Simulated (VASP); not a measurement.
# KZnI3 in VASP: further runs

Runs on KZnI3. Level: PBE. Tasks: relaxation of cell and atoms, single point.

Program: VASP 6.6.1. These are calculated values, not measurements. Logs are shortened: lines on timing, memory, paths and dates and some standing lists are left out, and cuts for length are marked.

**1. The cell of the first run**

The structure is cubic, space group Pm-3m (No. 221). Conventional cell: a = 5.709 Å, b = 5.709 Å, c = 5.709 Å, α = 90.00°, β = 90.00°, γ = 90.00°. K (site symmetry m-3m) has 12 I at 4.04 Å and 8 Zn at 4.94 Å within 5.3 Å. Zn (site symmetry m-3m) has 6 I at 2.85 Å within 3.8 Å. I (site symmetry 4/mmm) has 2 Zn at 2.85 Å within 3.8 Å.

The cell was generated, and may not be a known phase.

**2. Relaxation of cell and atoms, PBE**

The input, INCAR:

```
SYSTEM = KZnI3
PREC = Accurate
ENCUT = 500
EDIFF = 1E-7
ISMEAR = 0
SIGMA = 0.15
LREAL = .FALSE.
LASPH = .TRUE.
NELM = 120
ALGO = Normal
ISIF = 3
LWAVE = .FALSE.
LCHARG = .FALSE.
GGA = PE
IBRION = 2
NSW = 36
EDIFFG = -0.08
GGA_COMPAT = .FALSE.
NELMIN = 4
```

The input, KPOINTS:

```
Automatic mesh
0
G
  2 2 2
  0 0 0
```

The input, POSCAR:

```
KZnI3
1.0
    5.7088380900      0.0000000000      0.0000000000
    0.0000000000      5.7088380900      0.0000000000
    0.0000000000      0.0000000000      5.7088380900
K Zn I
1 1 3
Direct
    0.5000000000      0.5000000000      0.5000000000
    0.0000000000      0.0000000000      0.0000000000
    0.0000000000      0.5000000000      0.0000000000
    0.0000000000      0.0000000000      0.5000000000
    0.5000000000      0.0000000000      0.0000000000
```

Potentials or basis: VASP PAW PBE potentials, release 64 (K_sv, Zn, I).

The run is started by

```console
cat potpaw_PBE.64/K_sv/POTCAR potpaw_PBE.64/Zn/POTCAR potpaw_PBE.64/I/POTCAR > POTCAR
mpirun -np 1 vasp_std > vasp.out
```

OUTCAR:

```text
SYSTEM = KZnI3
   PREC = Accurate
   ENCUT = 500
   EDIFF = 1E-7
   ISMEAR = 0
   LREAL = .FALSE.
   LASPH = .TRUE.
   NELM = 120
   ISIF = 3
   GGA = PE
   IBRION = 2
   NSW = 36
   EDIFFG = -0.08
   NELMIN = 4

 ion  position               nearest neighbor table
   1  0.500  0.500  0.500-
   2  0.000  0.000  0.000-   3 2.85   4 2.85   5 2.85   4 2.85   3 2.85   5 2.85
   3  0.000  0.500  0.000-   2 2.85   2 2.85
   4  0.000  0.000  0.500-   2 2.85   2 2.85
   5  0.500  0.000  0.000-   2 2.85   2 2.85

  LATTYP: Found a simple cubic cell.
 ALAT       =     5.7088380900

  Lattice vectors:

 A1 = (   5.7088380900,   0.0000000000,   0.0000000000)
 A2 = (   0.0000000000,   5.7088380900,   0.0000000000)
 A3 = (   0.0000000000,   0.0000000000,   5.7088380900)

Analysis of symmetry for initial positions (statically):
=====================================================================
 Subroutine PRICEL returns:
 Original cell was already a primitive cell.

 Routine SETGRP: Setting up the symmetry group for a
 simple cubic supercell.

 Subroutine GETGRP returns: Found 48 space group operations
 (whereof 48 operations were pure point group operations)
 out of a pool of 48 trial point group operations.

The static configuration has the point symmetry O_h .

Analysis of symmetry for dynamics (positions and initial velocities):
=====================================================================
 Subroutine PRICEL returns:
 Original cell was already a primitive cell.

 Routine SETGRP: Setting up the symmetry group for a
 simple cubic supercell.

 Subroutine GETGRP returns: Found 48 space group operations
 (whereof 48 operations were pure point group operations)
 out of a pool of 48 trial point group operations.

The dynamic configuration has the point symmetry O_h .

[... 140 lines left out ...]
  -------------------------------------------------------------------------------------
  Total        1.0450642      1.0450642      1.0450642     -0.0000000     -0.0000000     -0.0000000
  in kB        8.9993338      8.9993338      8.9993338     -0.0000000     -0.0000000     -0.0000000
  external PRESSURE =       8.9993338 kB  Pullay stress =       0.0000000 kB

 VOLUME and BASIS-vectors are now :
 -----------------------------------------------------------------------------
  energy-cutoff  :      500.00
  volume of cell :      186.06
      direct lattice vectors                 reciprocal lattice vectors
     5.708838090  0.000000000  0.000000000     0.175166993  0.000000000  0.000000000
     0.000000000  5.708838090  0.000000000     0.000000000  0.175166993  0.000000000
     0.000000000  0.000000000  5.708838090     0.000000000  0.000000000  0.175166993

 POSITION                                       TOTAL-FORCE (eV/Angst)
 -----------------------------------------------------------------------------------
      2.85442      2.85442      2.85442         0.000000      0.000000      0.000000
      0.00000      0.00000      0.00000         0.000000      0.000000      0.000000
      0.00000      2.85442      0.00000         0.000000      0.000000      0.000000
      0.00000      0.00000      2.85442         0.000000      0.000000      0.000000
      2.85442      0.00000      0.00000         0.000000      0.000000      0.000000
 -----------------------------------------------------------------------------------
    total drift:                                0.000000      0.000000     -0.000000

  FREE ENERGIE OF THE ION-ELECTRON SYSTEM (eV)
  ---------------------------------------------------
  free  energy   TOTEN  =       -10.6651036852 eV

  energy  without entropy=      -10.6255281427  energy(sigma->0) =      -10.64531591

--------------------------------------- Ionic step        2  -------------------------------------------

 number of electron      41.9999955 magnetization

 Free energy of the ion-electron system (eV)
  ---------------------------------------------------
  ext. energy  EPLUGINS =         0.00000000
  ---------------------------------------------------
  free energy    TOTEN  =       -10.68443308 eV

  energy without entropy =      -10.64484211  energy(sigma->0) =      -10.66463760

 E-fermi :   1.4951     XC(G=0):  -7.8798

 val. band max:        1.4032642679   @ k =   0.5000   0.5000   0.5000
 cond. band min:       3.6892453862   @ k =   0.5000   0.0000   0.0000
 fundamental gap:      2.2859811183
 Fermi energy:         1.4950909763

 k-point     1 :       0.0000    0.0000    0.0000
  band No.  band energies     occupation
      1     -28.4121      2.00000
      2     -11.8729      2.00000
      3     -11.8729      2.00000
      4     -11.8729      2.00000
      5     -10.6773      2.00000
      6      -9.8121      2.00000
[... 101 lines left out ...]
     24       5.5314      0.00000
     25       5.5314      0.00000

------------------------ aborting loop because EDIFF is reached ----------------------------------------

  FORCE on cell =-STRESS in cart. coord.  units (eV):
  Direction    XX          YY          ZZ          XY          YZ          ZX
  --------------------------------------------------------------------------------------
  -------------------------------------------------------------------------------------
  Total        0.2474319      0.2474319      0.2474319      0.0000000      0.0000000      0.0000000
  in kB        2.0675280      2.0675280      2.0675280      0.0000000      0.0000000      0.0000000
  external PRESSURE =       2.0675280 kB  Pullay stress =       0.0000000 kB

 VOLUME and BASIS-vectors are now :
 -----------------------------------------------------------------------------
  energy-cutoff  :      500.00
  volume of cell :      191.74
      direct lattice vectors                 reciprocal lattice vectors
     5.766402210 -0.000000000 -0.000000000     0.173418358  0.000000000 -0.000000000
    -0.000000000  5.766402210 -0.000000000     0.000000000  0.173418358  0.000000000
     0.000000000 -0.000000000  5.766402210     0.000000000  0.000000000  0.173418358

 POSITION                                       TOTAL-FORCE (eV/Angst)
 -----------------------------------------------------------------------------------
      2.88320      2.88320      2.88320        -0.000000     -0.000000      0.000000
      0.00000      0.00000      0.00000         0.000000      0.000000      0.000000
     -0.00000      2.88320     -0.00000        -0.000000      0.000000      0.000000
      0.00000     -0.00000      2.88320         0.000000      0.000000      0.000000
      2.88320     -0.00000     -0.00000         0.000000      0.000000      0.000000
 -----------------------------------------------------------------------------------
    total drift:                                0.000000      0.000000     -0.000000

  FREE ENERGIE OF THE ION-ELECTRON SYSTEM (eV)
  ---------------------------------------------------
  free  energy   TOTEN  =       -10.6844330809 eV

  energy  without entropy=      -10.6448421114  energy(sigma->0) =      -10.66463760

 reached required accuracy - stopping structural energy minimisation
```

CONTCAR:

```text
KZnI3
   1.00000000000000
     5.7664022099807335   -0.0000000000000000   -0.0000000000000000
    -0.0000000000000000    5.7664022099807335   -0.0000000000000000
     0.0000000000000000   -0.0000000000000000    5.7664022099807335
  K               Zn              I
     1     1     3
Direct
     0.5000000000000000    0.5000000000000000    0.5000000000000000
     0.0000000000000000    0.0000000000000000    0.0000000000000000
     0.0000000000000000    0.5000000000000000    0.0000000000000000
     0.0000000000000000    0.0000000000000000    0.5000000000000000
     0.5000000000000000    0.0000000000000000    0.0000000000000000

  0.00000000E+00  0.00000000E+00  0.00000000E+00
  0.00000000E+00  0.00000000E+00  0.00000000E+00
  0.00000000E+00  0.00000000E+00  0.00000000E+00
  0.00000000E+00  0.00000000E+00  0.00000000E+00
  0.00000000E+00  0.00000000E+00  0.00000000E+00
```

Run time: 53 s. Hardware: 1 thread of Intel Xeon 8481C, shared host; peak memory 0.27 GiB.

Results:

```yaml
Free_energy: -10.6844 eV
Relaxed_volume: 38.35 Å³/atom
Relaxed_cell: a = 5.766 Å, b = 5.766 Å, c = 5.766 Å, α = 90.00°, β = 90.00°, γ = 90.00°
Space_group_after_relaxing_to_0.1_Å: Pm-3m (No. 221)
Energy_gained_by_relaxing: 3.9 meV/atom
Ionic_steps: 2
Pressure_after_relaxing: 0.2 GPa
Band_gap_on_the_k_mesh: zero (bands 21 and 22 overlap by 0.49 eV)
```

Step by step:
```tsv
step	energy change (eV)	largest force (eV/Å)	pressure (GPa)	volume (Å³)
1	0.0000	0.0000	0.90	186.06
2	-0.0193	0.0000	0.21	191.74
```

Final structure:
```
K Zn I
1.0
     5.76640    0.00000    0.00000
     0.00000    5.76640    0.00000
     0.00000    0.00000    5.76640
K Zn I
1 1 3
Cartesian
  2.8832 2.8832 2.8832
  0.0000 0.0000 0.0000
  0.0000 2.8832 0.0000
  0.0000 0.0000 2.8832
  2.8832 0.0000 0.0000
```

Levels at points of the mesh, in eV from the Fermi level:
```
           k point  band 18  band 19  band 20  band 21  band 22  band 23  band 24  band 25
(0.00, 0.00, 0.00)    -0.96    -0.83    -0.58    -0.58    -0.58     3.30     4.90     4.90
(0.50, 0.00, 0.00)    -1.34    -1.22    -0.75    -0.75     2.19     4.53     5.01     6.12
(0.50, 0.50, 0.00)    -1.35    -1.35    -0.39    -0.11     3.58     4.66     4.66     5.31
(0.50, 0.50, 0.50)    -0.37    -0.09    -0.09    -0.09     3.68     4.04     4.04     4.04
```

Caveat: the k points lie up to 0.54 Å⁻¹ apart in the final cell; semilocal functionals underestimate gaps, and a narrow one can read as zero; spin-orbit coupling is left out, which moves the levels of the heavy elements.

**3. Single point, PBE**

This run uses another cell than the first one, of 38.28 Å³/atom.

The input, INCAR:

```
ALGO = Normal
EDIFF = 1E-6
ENCUT = 500
GGA = PE
GGA_COMPAT = False
ISIF = 2
ISMEAR = 0
LASPH = True
LCHARG = False
LREAL = False
LWAVE = False
NBANDS = 29
NELM = 120
PREC = Accurate
SIGMA = 0.15
```

The input, KPOINTS:

```
k-points
0
Gamma
  2 2 2
```

The input, POSCAR:

```
KZnI3
1.0
    4.0634430561     -4.0882390197      0.0000000000
    4.0634430561      4.0882390197      0.0000000000
    0.0000000000      0.0000000000      5.7610383577
K Zn I
1 1 3
Direct
    0.0000000000      0.0000000000      0.5000000000
    0.5000000000      0.5000000000      0.0000000000
    0.5000000000      0.5000000000      0.5000000000
    0.5000000000      0.0000000000      0.0000000000
    0.0000000000      0.5000000000      0.0000000000
```

Potentials or basis: VASP PAW PBE potentials, release 64 (K_sv, Zn, I).

The run is started by

```console
cat potpaw_PBE.64/K_sv/POTCAR potpaw_PBE.64/Zn/POTCAR potpaw_PBE.64/I/POTCAR > POTCAR
mpirun -np 1 vasp_std > vasp.out
```

It took 38 s on 1 thread of Intel Xeon 8481C, shared host; peak memory 0.27 GiB.

Results (log left out):

| Quantity | Value |
| --- | --- |
| Free energy | -10.6842 eV |
| Pressure | 0.3 GPa |
| Band gap on the k mesh | zero (bands 21 and 22 overlap by 0.48 eV) |

Levels at points of the mesh, in eV from the Fermi level:
```
           k point  band 18  band 19  band 20  band 21  band 22  band 23  band 24  band 25
(0.00, 0.00, 0.00)    -0.95    -0.83    -0.59    -0.58    -0.57     3.30     4.89     4.90
(0.50, 0.00, 0.00)    -1.34    -1.22    -0.75    -0.75     2.20     4.53     5.01     6.13
(0.50, 0.50, 0.00)    -1.36    -1.35    -0.39    -0.11     3.58     4.65     4.66     5.31
(0.00, 0.00, 0.50)    -1.34    -1.22    -0.77    -0.72     2.20     4.53     5.01     6.13
(0.50, 0.00, 0.50)    -1.36    -1.36    -0.39    -0.11     3.58     4.65     4.66     5.31
(0.50, 0.50, 0.50)    -0.37    -0.09    -0.09    -0.09     3.68     4.02     4.04     4.04
```

Caveat: the k points lie up to 0.55 Å⁻¹ apart; semilocal functionals underestimate gaps, and a narrow one can read as zero; spin-orbit coupling is left out, which moves the levels of the heavy elements.

The gap in the log of VASP goes by the Fermi energy; the results here count the filled bands.